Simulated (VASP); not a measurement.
# InSe (R3m) in VASP: electric field gradients with LDA

Aim: the electric field gradients of InSe with LDA.

Everything below comes from runs of VASP 6.6.1. Logs are shortened: lines on timing, memory, paths and dates and some standing lists are left out, and cuts for length are marked.

### Step 1. The cell of the first run

It takes space group R3m (No. 160, trigonal). Conventional cell: a = 3.973 Å, b = 3.973 Å, c = 24.389 Å, α = 90.00°, β = 90.00°, γ = 120.00°. In (site symmetry 3m) has 3 Se at 2.62 Å and 1 In at 2.74 Å within 3.5 Å. Within 3.5 Å of In (site symmetry 3m) lie 3 Se at 2.62 Å and 1 In at 2.74 Å. Se (site symmetry 3m) has 3 In at 2.62 Å within 3.5 Å. Se (site symmetry 3m) has 3 In at 2.62 Å within 3.5 Å.

### Step 2. Electric field gradients, LDA

Input file INCAR:

```
SYSTEM = InSe
  PREC = Accurate
  ENCUT = 520
  EDIFF = 1E-8
  ISMEAR = 0
  SIGMA = 0.01
  LREAL = .False.
  LASPH = .True.
  NELM = 80
  ALGO = Normal
  ISIF = 2
  LWAVE = .False.
  LCHARG = .False.
  LEFG = .True.
  NBANDS = 27
```

Input file KPOINTS:

```
regular mesh
0
Gamma
  12 12 12
  0 0 0
```

Input file POSCAR:

```
InSe
1.0
    1.9866579851      1.1469975225      8.1298192450
   -1.9866579851      1.1469975225      8.1298192450
    0.0000000000     -2.2939950450      8.1298192449
In Se
2 2
Direct
   -0.0005292519     -0.0005292519     -0.0005292519
    0.1118988202      0.1118988202      0.1118988202
    0.6141477369      0.6141477369      0.6141477369
    0.8304826948      0.8304826948      0.8304826948
```

Potentials or basis: VASP PAW LDA potentials, release 64 (In_d, Se).

Started as:

```
$ cat potpaw_LDA.64/In_d/POTCAR potpaw_LDA.64/Se/POTCAR > POTCAR
$ mpirun -np 1 vasp_std > vasp.out
```

OUTCAR:

```text
SYSTEM = InSe
   PREC = Accurate
   ENCUT = 520
   EDIFF = 1E-8
   ISMEAR = 0
   LREAL = .False.
   LASPH = .True.
   NELM = 80
   ISIF = 2

 ion  position               nearest neighbor table
   1  0.999  0.999  0.999-   3 2.62   3 2.62   3 2.62   2 2.74
   2  0.112  0.112  0.112-   4 2.62   4 2.62   4 2.62   1 2.74
   3  0.614  0.614  0.614-   1 2.62   1 2.62   1 2.62
   4  0.830  0.830  0.830-   2 2.62   2 2.62   2 2.62

  LATTYP: Found a trigonal (rhomboedric) cell.
 ALAT       =     8.4472702231
 COS(alpha) =     0.8893775085

  Lattice vectors:

 A1 = (   1.9866579851,   1.1469975225,   8.1298192450)
 A2 = (  -1.9866579851,   1.1469975225,   8.1298192450)
 A3 = (   0.0000000000,  -2.2939950450,   8.1298192449)

Analysis of symmetry for initial positions (statically):
=====================================================================
 Subroutine PRICEL returns:
 Original cell was already a primitive cell.

 Routine SETGRP: Setting up the symmetry group for a
 trigonal (rhombohedral) supercell.

 Subroutine GETGRP returns: Found  6 space group operations
 (whereof  6 operations were pure point group operations)
 out of a pool of 12 trial point group operations.

The static configuration has the point symmetry C_3v.

Analysis of symmetry for dynamics (positions and initial velocities):
=====================================================================
 Subroutine PRICEL returns:
 Original cell was already a primitive cell.

 Routine SETGRP: Setting up the symmetry group for a
 trigonal (rhombohedral) supercell.

 Subroutine GETGRP returns: Found  6 space group operations
 (whereof  6 operations were pure point group operations)
 out of a pool of 12 trial point group operations.

The dynamic configuration has the point symmetry C_3v.

 Subroutine INISYM returns: Found  6 space group operations
 (whereof  6 operations are pure point group operations),
 and found     1 'primitive' translations

----------------------------------------------------------------------------------------

                                     Primitive cell

  volume of cell :     111.1521

  direct lattice vectors                    reciprocal lattice vectors
     1.986657985  1.146997522  8.129819245     0.251678952  0.145306911  0.041001322
    -1.986657985  1.146997522  8.129819245    -0.251678952  0.145306911  0.041001322
     0.000000000 -2.293995045  8.129819245     0.000000000 -0.290613822  0.041001322

  length of vectors
     8.447270223  8.447270223  8.447270223     0.293491911  0.293491911  0.293491911

  position of ions in fractional coordinates (direct lattice)
     0.999470748  0.999470748  0.999470748
     0.111898820  0.111898820  0.111898820
     0.614147737  0.614147737  0.614147737
     0.830482695  0.830482695  0.830482695

  ion indices of the primitive-cell ions
   primitive index   ion index
                 1           1
                 2           2
                 3           3
                 4           4

----------------------------------------------------------------------------------------

 KPOINTS: regular mesh

Automatic generation of k-mesh.
 Grid dimensions read from file:
 generate k-points for:   12   12   12

 Generating k-lattice:

  Cartesian coordinates                     Fractional coordinates (reciprocal lattice)
     0.020973246  0.012108909  0.003416777     0.083333333  0.000000000  0.000000000
    -0.020973246  0.012108909  0.003416777     0.000000000  0.083333333  0.000000000
     0.000000000 -0.024217818  0.003416777     0.000000000  0.000000000  0.083333333

  Length of vectors
     0.024457659  0.024457659  0.024457659

[... 36 lines left out ...]
   number of dos      NEDOS =    301   number of ions     NIONS =      4
   total plane-waves  NPLWV = 262144
   dimension x,y,z NGX =    64 NGY =   64 NGZ =   64
   dimension x,y,z NGXF=   128 NGYF=  128 NGZF=  128
   ions per type =               2   2
   NGX,Y,Z   is equivalent  to a cutoff of  12.60, 12.60, 12.60 a.u.
   NGXF,Y,Z  is equivalent  to a cutoff of  25.19, 25.19, 25.19 a.u.
 SYSTEM =  InSe
   PREC   = accura    normal or accurate (medium, high low for compatibility)
   ISTART =      0    job   : 0-new  1-cont  2-samecut
   ICHARG =      2    charge: 1-file 2-atom 10-const
   ISPIN  =      1    spin polarized calculation?
   LNONCOLLINEAR =      F non collinear calculations
   LSORBIT =      F    spin-orbit coupling
   LASPH  =      T    aspherical Exc in radial PAW
   ENCUT  =  520.0 eV  38.22 Ry    6.18 a.u.  15.71 15.71 15.71*2*pi/ulx,y,z
   NELM   =     80;   NELMIN=  2; NELMDL= -5     # of ELM steps
   EDIFF  = 0.1E-07   stopping-criterion for ELM
   LREAL  =      F    real-space projection
   EDIFFG = 0.1E-06   stopping-criterion for IOM
   NSW    =      0    number of steps for IOM
   IBRION =     -1    ionic relax: 0-MD 1-quasi-New 2-CG
   NFREE  =      0    steps in history (QN), initial steepest desc. (CG)
   ISIF   =      2    stress and relaxation
   ISYM   =      2    0-nonsym 1-usesym 2-fastsym
   POTIM  = 0.5000    time-step for ionic-motion
   TEBEG  =    0.0;   TEEND  =   0.0 temperature during run
   PSTRESS=    0.0 pullay stress
   NELECT =      38.0000    total number of electrons
   NUPDOWN=      -1.0000    fix difference up-down
   EMIN   =  10.00;   EMAX   =-10.00  energy-range for DOS
   EFERMI =   0.00;   METHOD = LEGACY
   ISMEAR =     0;   SIGMA  =   0.01  broadening in eV -4-tet -1-fermi 0-gaus
   EFERMI_NEDOS =   21; number of points for ismear=-14 and -15
   IALGO  =     38    algorithm
   IMIX   =      4    mixing-type and parameters
     AMIX     =   0.40;   BMIX     =  1.00
     AMIX_MAG =   1.60;   BMIX_MAG =  1.00
  volume/ion in A,a.u.               =      27.79       187.52
  Fermi-wavevector in a.u.,A,eV,Ry     =   1.144713  2.163195 17.828651  1.310369
  Thomas-Fermi vector in A             =   2.281404
   LORBIT       =      0    0 simple, 1 ext, 2 COOP (PROOUT), +10 PAW based schemes
   GGA     = CA    functional components
   LHFCALC =     F    Hartree Fock is set to
   AEXX    =    0.0000 exact exchange contribution
   IVDW    =     0    specifies the selected vdW correction
   LEPSILON=     F    determine dielectric tensor
   LRPA    =     F    only Hartree local field effects (RPA)
 non-spin polarized calculation
 Gauss-broadening in eV      SIGMA  =   0.01
  energy-cutoff  :      520.00
  volume of cell :      111.15
 maximum number of plane-waves:      3037
   NGX = 31   NGY = 31   NGZ = 31

 number of electron      38.0000000 magnetization

 Free energy of the ion-electron system (eV)
  ---------------------------------------------------
  ext. energy  EPLUGINS =         0.00000000
  ---------------------------------------------------
  free energy    TOTEN  =       -16.67128210 eV

  energy without entropy =      -16.67128210  energy(sigma->0) =      -16.67128210

 E-fermi :   4.6207     XC(G=0):  -9.5012

 val. band max:        4.5464854190   @ k =   0.5000   0.5000   0.5000
 cond. band min:       4.7542257201   @ k =   0.5000   0.5000   0.5000
 fundamental gap:      0.2077403011
 Fermi energy:         4.6207417248

 k-point     1 :       0.0000    0.0000    0.0000
  band No.  band energies     occupation
      1     -10.4127      2.00000
      2     -10.1916      2.00000
      3     -10.1916      2.00000
      4     -10.0902      2.00000
      5     -10.0902      2.00000
      6     -10.0815      2.00000
[... 709 lines left out ...]
     26      11.4926      0.00000
     27      12.2860      0.00000

 [... further k-points ...]

------------------------ aborting loop because EDIFF is reached ----------------------------------------

  FORCE on cell =-STRESS in cart. coord.  units (eV):
  Direction    XX          YY          ZZ          XY          YZ          ZX
  --------------------------------------------------------------------------------------
  -------------------------------------------------------------------------------------
  Total        0.0904222      0.0904222      0.1071659      0.0000000      0.0000000      0.0000000
  in kB        1.3033712      1.3033712      1.5447184      0.0000000      0.0000000      0.0000000
  external PRESSURE =       1.3838203 kB  Pullay stress =       0.0000000 kB

 VOLUME and BASIS-vectors are now :
 -----------------------------------------------------------------------------
  energy-cutoff  :      520.00
  volume of cell :      111.15
      direct lattice vectors                 reciprocal lattice vectors
     1.986657985  1.146997522  8.129819245     0.251678952  0.145306911  0.041001322
    -1.986657985  1.146997522  8.129819245    -0.251678952  0.145306911  0.041001322
     0.000000000 -2.293995045  8.129819245     0.000000000 -0.290613822  0.041001322

 POSITION                                       TOTAL-FORCE (eV/Angst)
 -----------------------------------------------------------------------------------
      0.00000      0.00000     24.37655         0.000000     -0.000000      0.012724
      0.00000      0.00000      2.72915         0.000000     -0.000000     -0.012958
      0.00000      0.00000     14.97873         0.000000     -0.000000     -0.027153
      0.00000      0.00000     20.25502         0.000000      0.000000      0.027387
 -----------------------------------------------------------------------------------
    total drift:                                0.000000     -0.000000     -0.000129

  FREE ENERGIE OF THE ION-ELECTRON SYSTEM (eV)
  ---------------------------------------------------
  free  energy   TOTEN  =       -16.6712821026 eV

  energy  without entropy=      -16.6712821026  energy(sigma->0) =      -16.67128210

 Electric field gradients (V/A^2)
---------------------------------------------------------------------
 ion       V_xx      V_yy      V_zz      V_xy      V_xz      V_yz
---------------------------------------------------------------------
   1      57.270    57.270  -114.540     0.000    -0.000    -0.000
   2      57.229    57.229  -114.457    -0.000     0.000    -0.000
   3      29.803    29.803   -59.607    -0.000    -0.000    -0.000
   4      32.852    32.852   -65.704    -0.000     0.000    -0.000
---------------------------------------------------------------------

 Electric field gradients after diagonalization (V/A^2)
 (convention: |V_zz| > |V_xx| > |V_yy|)
----------------------------------------------------------------------
 ion       V_xx      V_yy      V_zz     asymmetry (V_yy - V_xx)/ V_zz
----------------------------------------------------------------------
   1      57.270    57.270  -114.540       0.000
   2      57.229    57.229  -114.457       0.000
   3      29.803    29.803   -59.607       0.000
   4      32.852    32.852   -65.704       0.000
----------------------------------------------------------------------

           NMR quadrupolar parameters

 Cq : quadrupolar parameter    Cq=e*Q*V_zz/h
 eta: asymmetry parameters     (V_yy - V_xx)/ V_zz
 Q  : nuclear electric quadrupole moment in mb (millibarn)
----------------------------------------------------------------------
 ion       Cq(MHz)       eta       Q (mb)
----------------------------------------------------------------------
   1      -0.277       0.000       1.000
   2      -0.277       0.000       1.000
   3      -0.144       0.000       1.000
   4      -0.159       0.000       1.000
----------------------------------------------------------------------
```

Run time: 87 min. Hardware: 1 thread of Intel Xeon 8259CL, shared host; peak memory 0.77 GiB.

Results:

| Item | Value |
| --- | --- |
| Free energy | -16.6713 eV |
| Pressure | 0.1 GPa |
| Largest force | 0.027 eV/Å |
| Band gap on the k mesh | 0.21 eV |
| Largest electric field gradient by atom | In -114.5; Se -59.6, -65.7 V/Å² |

Forces on the atoms (eV/Å):
```
In   0.000  0.000  0.013
In   0.000  0.000 -0.013
Se   0.000  0.000 -0.027
Se   0.000  0.000  0.027
```

Electric field gradients, principal values (V/Å²):
```
atom   least  middle  greatest (by size)
1 In  57.270  57.270            -114.540
2 In  57.229  57.229            -114.457
3 Se  29.803  29.803             -59.607
4 Se  32.852  32.852             -65.704
```

Caveat: without QUAD_EFG the Cq values of the log hold for a quadrupole moment of 1 mb, not for the nuclei; spin-orbit coupling is left out, which moves the levels of the heavy elements.
